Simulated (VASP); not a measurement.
# ZnF2 (P4_2/mnm) in VASP: further runs

ZnF2 is run at these levels: PBEsol; tasks: single point.

Everything below comes from runs of VASP 6.6.1. Logs are shortened: lines on timing, memory, paths and dates and some standing lists are left out, and cuts for length are marked.

**1. The cell of the first run**

The structure is tetragonal, space group P4_2/mnm (No. 136). The conventional cell has a = 4.673 Å, b = 4.673 Å, c = 3.113 Å, α = 90.00°, β = 90.00°, γ = 90.00°. Zn (site symmetry mmm) has 6 F at 2.00 to 2.03 Å within 2.6 Å. Within 2.7 Å of F (site symmetry m2m) lie 3 Zn at 2.00 to 2.03 Å and 1 F at 2.61 Å.

**2. Single point, PBEsol (11.33 Å³/atom)**

Contents of INCAR:

```
SYSTEM = ZnF2
PREC     = Accurate       ! precision mode
ENCUT    = 600            ! plane-wave cutoff, eV
EDIFF    = 1E-6           ! SCF threshold, eV
ISMEAR   = -1             ! smearing method
SIGMA    = 0.05           ! smearing width, eV
LREAL    = .FALSE.        ! projectors in reciprocal space
LASPH    = .TRUE.         ! aspherical terms in the spheres
NELM     = 120            ! most SCF steps
ALGO     = Normal         ! electronic algorithm
ISIF     = 2              ! what is computed and relaxed
LWAVE    = .FALSE.        ! write WAVECAR
LCHARG   = .TRUE.         ! write CHGCAR
GGA      = PS             ! functional
LELF     = .TRUE.         ! ELF
LVHAR    = .TRUE.       
NBANDS   = 35             ! bands
GGA_COMPAT= .FALSE.
```

Contents of KPOINTS:

```
Automatic mesh
0
G
  6 6 9
  0 0 0
```

Contents of POSCAR:

```
ZnF2
1.0
    4.6732232096      0.0000000000      0.0000000000
    0.0000000000      4.6732232096      0.0000000000
    0.0000000000      0.0000000000      3.1127671515
Zn F
2 4
Direct
    0.5000000000      0.5000000000      0.5000000000
    0.0000000000      0.0000000000      0.0000000000
    0.8024000000      0.1976000000      0.5000000000
    0.6976000000      0.6976000000      0.0000000000
    0.1976000000      0.8024000000      0.5000000000
    0.3024000000      0.3024000000      0.0000000000
```

Potentials or basis: VASP PAW PBE potentials, release 64 (Zn, F).

Command:

```sh
$ cat potpaw_PBE.64/Zn/POTCAR potpaw_PBE.64/F/POTCAR > POTCAR
$ mpirun -np 1 vasp_std > vasp.out
```

OUTCAR:

```text
SYSTEM = ZnF2
   PREC = Accurate
   ENCUT = 600
   EDIFF = 1E-6
   ISMEAR = -1
   LREAL = .FALSE.
   LASPH = .TRUE.
   NELM = 120
   ISIF = 2
   GGA = PS

 ion  position               nearest neighbor table
   1  0.500  0.500  0.500-   3 2.00   5 2.00   4 2.03   6 2.03   4 2.03   6 2.03
   2  0.000  0.000  0.000-   4 2.00   6 2.00   5 2.03   3 2.03   3 2.03   5 2.03
   3  0.802  0.198  0.500-   1 2.00   2 2.03   2 2.03
   4  0.698  0.698  0.000-   2 2.00   1 2.03   1 2.03
   5  0.198  0.802  0.500-   1 2.00   2 2.03   2 2.03
   6  0.302  0.302  0.000-   2 2.00   1 2.03   1 2.03

  LATTYP: Found a simple tetragonal cell.
 ALAT       =     4.6732232096
 C/A-ratio  =     0.6660856997

  Lattice vectors:

 A1 = (   4.6732232096,   0.0000000000,   0.0000000000)
 A2 = (   0.0000000000,   4.6732232096,   0.0000000000)
 A3 = (   0.0000000000,   0.0000000000,   3.1127671515)

Analysis of symmetry for initial positions (statically):
=====================================================================
 Subroutine PRICEL returns:
 Original cell was already a primitive cell.

 Routine SETGRP: Setting up the symmetry group for a
 simple tetragonal supercell.

 Subroutine GETGRP returns: Found 16 space group operations
 (whereof  8 operations were pure point group operations)
 out of a pool of 16 trial point group operations.

The static configuration has the point symmetry D_2h.
 The point group associated with its full space group is D_4h.

Analysis of symmetry for dynamics (positions and initial velocities):
=====================================================================
 Subroutine PRICEL returns:
 Original cell was already a primitive cell.

 Routine SETGRP: Setting up the symmetry group for a
 simple tetragonal supercell.

 Subroutine GETGRP returns: Found 16 space group operations
 (whereof  8 operations were pure point group operations)
 out of a pool of 16 trial point group operations.

The dynamic configuration has the point symmetry D_2h.
 The point group associated with its full space group is D_4h.

 Subroutine INISYM returns: Found 16 space group operations
 (whereof  8 operations are pure point group operations),
 and found     1 'primitive' translations

----------------------------------------------------------------------------------------

                                     Primitive cell

  volume of cell :      67.9798

  direct lattice vectors                    reciprocal lattice vectors
     4.673223210  0.000000000  0.000000000     0.213985071  0.000000000  0.000000000
     0.000000000  4.673223210  0.000000000     0.000000000  0.213985071  0.000000000
     0.000000000  0.000000000  3.112767151     0.000000000  0.000000000  0.321257566

  length of vectors
     4.673223210  4.673223210  3.112767151     0.213985071  0.213985071  0.321257566

  position of ions in fractional coordinates (direct lattice)
     0.500000000  0.500000000  0.500000000
     0.000000000  0.000000000  0.000000000
     0.802400000  0.197600000  0.500000000
     0.697600000  0.697600000  0.000000000
     0.197600000  0.802400000  0.500000000
     0.302400000  0.302400000  0.000000000

  ion indices of the primitive-cell ions
   primitive index   ion index
                 1           1
                 2           2
                 3           3
                 4           4
                 5           5
                 6           6

----------------------------------------------------------------------------------------

 KPOINTS: Automatic mesh

Automatic generation of k-mesh.
 Grid dimensions read from file:
 generate k-points for:    6    6    9

 Generating k-lattice:

  Cartesian coordinates                     Fractional coordinates (reciprocal lattice)
     0.035664178  0.000000000  0.000000000     0.166666667  0.000000000  0.000000000
     0.000000000  0.035664178  0.000000000     0.000000000  0.166666667  0.000000000
     0.000000000  0.000000000  0.035695285     0.000000000  0.000000000  0.111111111

  Length of vectors
     0.035664178  0.035664178  0.035695285

  Shift w.r.t. Gamma in fractional coordinates (k-lattice)
     0.000000000  0.000000000  0.000000000

 Subroutine IBZKPT returns following result:
 ===========================================

 Found     50 irreducible k-points:

 Following reciprocal coordinates:
            Coordinates               Weight
  0.000000  0.000000  0.000000      1.000000
  0.166667  0.000000  0.000000      4.000000
  0.333333  0.000000  0.000000      4.000000
  0.500000  0.000000  0.000000      2.000000
  0.166667  0.166667  0.000000      4.000000
  0.333333  0.166667  0.000000      8.000000
[... 16 lines left out ...]
  0.333333  0.000000  0.222222      8.000000
  0.500000  0.000000  0.222222      4.000000
 [... further k-points ...]
   k-points           NKPTS =     50   k-points in BZ     NKDIM =     50   number of bands    NBANDS=     35
   number of dos      NEDOS =    301   number of ions     NIONS =      6
   total plane-waves  NPLWV =  44800
   dimension x,y,z NGX =    40 NGY =   40 NGZ =   28
   dimension x,y,z NGXF=    80 NGYF=   80 NGZF=   56
   ions per type =               2   4
   NGX,Y,Z   is equivalent  to a cutoff of  14.23, 14.23, 14.95 a.u.
   NGXF,Y,Z  is equivalent  to a cutoff of  28.46, 28.46, 29.91 a.u.
 SYSTEM =  ZnF2
   PREC   = accura    normal or accurate (medium, high low for compatibility)
   ISTART =      0    job   : 0-new  1-cont  2-samecut
   ICHARG =      2    charge: 1-file 2-atom 10-const
   ISPIN  =      1    spin polarized calculation?
   LNONCOLLINEAR =      F non collinear calculations
   LSORBIT =      F    spin-orbit coupling
   LASPH  =      T    aspherical Exc in radial PAW
   ENCUT  =  600.0 eV  44.10 Ry    6.64 a.u.   9.33  9.33  6.22*2*pi/ulx,y,z
   NELM   =    120;   NELMIN=  2; NELMDL= -5     # of ELM steps
   EDIFF  = 0.1E-05   stopping-criterion for ELM
   LREAL  =      F    real-space projection
   EDIFFG = 0.1E-04   stopping-criterion for IOM
   NSW    =      0    number of steps for IOM
   IBRION =     -1    ionic relax: 0-MD 1-quasi-New 2-CG
   NFREE  =      0    steps in history (QN), initial steepest desc. (CG)
   ISIF   =      2    stress and relaxation
   ISYM   =      2    0-nonsym 1-usesym 2-fastsym
   POTIM  = 0.5000    time-step for ionic-motion
   TEBEG  =    0.0;   TEEND  =   0.0 temperature during run
   PSTRESS=    0.0 pullay stress
   NELECT =      52.0000    total number of electrons
   NUPDOWN=      -1.0000    fix difference up-down
   EMIN   =  10.00;   EMAX   =-10.00  energy-range for DOS
   EFERMI =   0.00;   METHOD = LEGACY
   ISMEAR =    -1;   SIGMA  =   0.05  broadening in eV -4-tet -1-fermi 0-gaus
   EFERMI_NEDOS =   21; number of points for ismear=-14 and -15
   IALGO  =     38    algorithm
   IMIX   =      4    mixing-type and parameters
     AMIX     =   0.40;   BMIX     =  1.00
     AMIX_MAG =   1.60;   BMIX_MAG =  1.00
  volume/ion in A,a.u.               =      11.33        76.46
  Fermi-wavevector in a.u.,A,eV,Ry     =   1.497210  2.829317 30.499333  2.241638
  Thomas-Fermi vector in A             =   2.609127
   LORBIT       =      0    0 simple, 1 ext, 2 COOP (PROOUT), +10 PAW based schemes
   GGA     = PS    functional components
   LHFCALC =     F    Hartree Fock is set to
   AEXX    =    0.0000 exact exchange contribution
   IVDW    =     0    specifies the selected vdW correction
   LEPSILON=     F    determine dielectric tensor
   LRPA    =     F    only Hartree local field effects (RPA)
 non-spin polarized calculation
  energy-cutoff  :      600.00
  volume of cell :       67.98
 maximum number of plane-waves:      2288
 NGX is ok and might be reduce to    40
   NGX = 19   NGY = 19   NGZ = 13

 number of electron      52.0000025 magnetization

 Free energy of the ion-electron system (eV)
  ---------------------------------------------------
  ext. energy  EPLUGINS =         0.00000000
  ---------------------------------------------------
  free energy    TOTEN  =       -24.69513728 eV

  energy without entropy =      -24.69513728  energy(sigma->0) =      -24.69513728

 E-fermi :   0.1392     XC(G=0): -10.6646

 val. band max:       -1.0027947196   @ k =   0.0000   0.0000   0.0000
 cond. band min:       2.3547245229   @ k =   0.0000   0.0000   0.0000
 fundamental gap:      3.3575192425
 Fermi energy:         0.1391884739

 k-point     1 :       0.0000    0.0000    0.0000
  band No.  band energies     occupation
      1     -23.0130      2.00000
      2     -22.1800      2.00000
      3     -22.1800      2.00000
      4     -22.1338      2.00000
      5      -7.5686      2.00000
      6      -6.5882      2.00000
[... 27 lines left out ...]
     34      13.9956      0.00000
     35      13.9956      0.00000

 k-point     2 :       0.1667    0.0000    0.0000
  band No.  band energies     occupation
      1     -22.9671      2.00000
      2     -22.2790      2.00000
      3     -22.1703      2.00000
      4     -22.0974      2.00000
      5      -7.4277      2.00000
      6      -6.5460      2.00000
[... 27 lines left out ...]
     34      14.4374      0.00000
     35      14.5344      0.00000

 k-point     3 :       0.3333    0.0000    0.0000
  band No.  band energies     occupation
      1     -22.8386      2.00000
      2     -22.4530      2.00000
      3     -22.1448      2.00000
      4     -22.0915      2.00000
      5      -7.0508      2.00000
      6      -6.4700      2.00000
[... 27 lines left out ...]
     34      14.9012      0.00000
     35      15.0975      0.00000
[... 723 lines left out ...]
 k-point    23 :       0.3333    0.0000    0.2222
  band No.  band energies     occupation
      1     -22.7001      2.00000
      2     -22.3849      2.00000
      3     -22.1407      2.00000
      4     -22.1143      2.00000
      5      -6.7527      2.00000
      6      -6.2362      2.00000
[... 27 lines left out ...]
     34      13.4675      0.00000
     35      13.9664      0.00000

 k-point    24 :       0.5000    0.0000    0.2222
  band No.  band energies     occupation
      1     -22.5475      2.00000
      2     -22.5475      2.00000
      3     -22.1246      2.00000
      4     -22.1246      2.00000
      5      -6.3477      2.00000
      6      -6.3477      2.00000
[... 27 lines left out ...]
     34      13.1519      0.00000
     35      15.1927      0.00000

 [... further k-points ...]

------------------------ aborting loop because EDIFF is reached ----------------------------------------

  FORCE on cell =-STRESS in cart. coord.  units (eV):
  Direction    XX          YY          ZZ          XY          YZ          ZX
  --------------------------------------------------------------------------------------
  -------------------------------------------------------------------------------------
  Total        1.3849008      1.3849008      1.5328569     -0.0000000      0.0000000      0.0000000
  in kB       32.6399550     32.6399550     36.1270519     -0.0000000      0.0000000      0.0000000
  external PRESSURE =      33.8023206 kB  Pullay stress =       0.0000000 kB

 VOLUME and BASIS-vectors are now :
 -----------------------------------------------------------------------------
  energy-cutoff  :      600.00
  volume of cell :       67.98
      direct lattice vectors                 reciprocal lattice vectors
     4.673223210  0.000000000  0.000000000     0.213985071  0.000000000  0.000000000
     0.000000000  4.673223210  0.000000000     0.000000000  0.213985071  0.000000000
     0.000000000  0.000000000  3.112767151     0.000000000  0.000000000  0.321257566

 POSITION                                       TOTAL-FORCE (eV/Angst)
 -----------------------------------------------------------------------------------
      2.33661      2.33661      1.55638        -0.000000      0.000000     -0.000000
      0.00000      0.00000      0.00000        -0.000000      0.000000     -0.000000
      3.74979      0.92343      1.55638         0.023530     -0.023530     -0.000000
      3.26004      3.26004      0.00000        -0.023530     -0.023530     -0.000000
      0.92343      3.74979      1.55638        -0.023530      0.023530      0.000000
      1.41318      1.41318      0.00000         0.023530      0.023530      0.000000
 -----------------------------------------------------------------------------------
    total drift:                               -0.000000      0.000000     -0.000000

  FREE ENERGIE OF THE ION-ELECTRON SYSTEM (eV)
  ---------------------------------------------------
  free  energy   TOTEN  =       -24.6951372786 eV

  energy  without entropy=      -24.6951372786  energy(sigma->0) =      -24.69513728
```

Run time: 98 s. Hardware: 1 thread of Intel Xeon 6975P-C (Granite Rapids), shared host; peak memory 0.25 GiB.

What came out:

```
Free energy            : -24.6951 eV
Pressure               : 3.4 GPa
Largest force          : 0.033 eV/Å
Band gap on the k mesh : 3.36 eV
```

Forces in eV/Å, atoms in the order of the input:
```
Zn   0.000  0.000  0.000
Zn   0.000  0.000  0.000
F    0.024 -0.024  0.000
F   -0.024 -0.024  0.000
F   -0.024  0.024  0.000
F    0.024  0.024  0.000
```

Levels at points of the mesh, in eV from the valence-band top:
| k point | band 23 | band 24 | band 25 | band 26 | band 27 | band 28 | band 29 | band 30 |
| --- | --- | --- | --- | --- | --- | --- | --- | --- |
| (0.00, 0.00, 0.00) | -1.32 | -0.40 | -0.40 | 0.00 | 3.36 | 9.37 | 9.44 | 9.44 |
| (0.50, 0.00, 0.00) | -0.69 | -0.69 | -0.50 | -0.50 | 6.02 | 6.02 | 10.41 | 10.41 |
| (0.50, 0.50, 0.00) | -1.35 | -1.35 | -0.42 | -0.42 | 7.01 | 7.01 | 9.03 | 9.03 |

Caveat: the cell stands under pressure; the PAW data sets were made with another functional, which shifts forces and pressure a little; an odd mesh through Γ misses points on the zone boundary, where band edges can lie.

(Continued in part 2 of 2.)
